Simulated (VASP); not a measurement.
Set up this calculation in VASP 6.6.1, as the native input.

```yaml
Task: single point
Functional: LDA
Potentials_or_basis: VASP PAW LDA potentials, release 64 (Ta_pv, Ru_pv)
Cutoff: 500 eV
k_mesh: 16 × 16 × 14
Occupations: gaussian, width 0.15 eV
Spin: no spin polarisation
Dipole_correction: no
Further_INCAR_settings: ALGO = Normal; EDIFF = 1e-06; NBANDS = 20
```

The structure of TaRu lies in POSCAR:

```
TaRu
1.0
    3.0530000000      0.0000000000      0.0000000000
    0.0000000000      3.0530000000      0.0000000000
    0.0000000000      0.0000000000      3.3890000000
Ta Ru
1 1
Direct
    0.5000000000      0.5000000000      0.5000000000
    0.0000000000      0.0000000000      0.0000000000
```

The input as run:

INCAR

```
SYSTEM = TaRu
PREC = Accurate
ENCUT = 500
EDIFF = 1E-6
ISMEAR = 0
SIGMA = 0.15
LREAL = .FALSE.
LASPH = .TRUE.
NELM = 120
ALGO = Normal
ISIF = 2
LWAVE = .FALSE.
LCHARG = .FALSE.
GGA = CA
NBANDS = 20
GGA_COMPAT = .FALSE.
```

KPOINTS

```
regular mesh
0
G
  16 16 14
  0 0 0
```

Potentials or basis: VASP PAW LDA potentials, release 64 (Ta_pv, Ru_pv).

The run is started by

```console
$ cat potpaw_LDA.64/Ta_pv/POTCAR potpaw_LDA.64/Ru_pv/POTCAR > POTCAR
$ mpirun -np 1 vasp_std > vasp.out
```

It gave:

| Item | Value |
| --- | --- |
| Pressure | -9.7 GPa |
| Band gap on the k mesh | zero (an odd number of electrons rules out a gap without spin polarisation) |

Caveat: the cell stands under tension; spin-orbit coupling is left out, which moves the levels of the heavy elements.

Wall time 110 s on 1 thread of Intel Xeon 8481C (shared host), peak memory 0.31 GiB.
